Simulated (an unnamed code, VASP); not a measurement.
## Two plane-wave programs on GaP

Contents of INCAR:

```
PREC = Accurate ; ENCUT = 400
EDIFF = 1E-6 ; ISMEAR = 0
SIGMA = 0.05 ; LREAL = False
LASPH = True ; NELM = 120
ALGO = Normal ; ISIF = 2
LWAVE = False ; LCHARG = True
LDIPOL = True ; IDIPOL = 3
DIPOL = 0.5 0.5 0.360 ; GGA = PE
IVDW = 12 ; LELF = True
LVHAR = True ; LVACPOTAV = True
NBANDS = 26 ; GGA_COMPAT = False
NELMDL = -8
```

Contents of KPOINTS:

```
regular mesh
0
Gamma
  9 9 1
```

Contents of POSCAR:

```
GaP
1.0
    3.8812078748      0.0000000000      0.0000000000
   -1.9406039374      3.3612246170      0.0000000000
    0.0000000000      0.0000000000     18.2936109799
Ga P
2 2
Direct
    0.3333333333      0.6666666667      0.2676784532
    1.0000000000      0.0000000000      0.4730400679
    0.6666666667      0.3333333333      0.2459875202
    0.6666666667      0.3333333333      0.4513491349
```

Input for the unnamed code:

```yaml
crystal:
  lattice:
    - [3.8812078748, 0.0, 0.0]
    - [-1.9406039374, 3.361224617, 0.0]
    - [0.0, 0.0, 18.2936109799]
  atoms:
    - { symbol: Ga, position: [0.3333333333, 0.6666666667, 0.2676784532] }
    - { symbol: P, position: [0.6666666667, 0.3333333333, 0.2459875202] }
    - { symbol: Ga, position: [1.0, 0.0, 0.4730400679] }
    - { symbol: P, position: [0.6666666667, 0.3333333333, 0.4513491349] }
basis:
  ecutwfc: 420
kpoints:
  mp_grid: { grid: [9, 9, 1] }
hamiltonian:
  xc: pbe
  pseudopotentials: { kind: paw, paw: { folder: soft_1 } }
  dispersion: d3bj
scf:
  occupations: { method: gaussian, width: 0.05 }
output:
  forces: true
  eigenvalues: true
efield:
  axis: 3
  dipole_correction: true
  ramp_width: 0.04
```

Alike in both runs: task single point; functional PBE; dispersion D3(BJ); k mesh 9 × 9 × 1; occupations gaussian, width 0.05 eV; no spin polarisation.

|  | VASP | unnamed code |
| --- | --- | --- |
| version | VASP 6.6.1 | unnamed code |
| potentials or method | VASP PAW PBE potentials, release 64 (Ga_d, P), cutoff 400 eV | scalar-relativistic, plane waves, PAW |
| valence electrons in the cell | 36 | 36 |

The unnamed code gave:

* gap on the k mesh at the Fermi level (eV): 0.75
* least direct gap on the mesh (eV): 1.14
* rms of the force components (eV/Å): 0.080

**Question.** What did VASP give for the same quantities?

**Answer.** gap on the k mesh at the Fermi level (eV): 0.76; least direct gap on the mesh (eV): 1.15; rms of the force components (eV/Å): 0.081.

Run times:

|  | unnamed code | VASP |
| --- | --- | --- |
| wall time | 6.8 s | not given |
| run on | 1 thread | 1 core |
| processor | AMD EPYC 7R43 (Zen 3) | Intel Xeon 8259CL |
| launch command | `dft run input.yaml --threads 1 --pin off --max-ram 3072MiB --backend cpu --events-out ev --progress --plain --runs-dir out` | `mpirun -np 1 vasp_std > vasp.out` |

Each time is that of a single run on a shared host, so it is rough. A time includes anything else that the run computed. The unnamed code was a development build. These times show the scale of the cost.
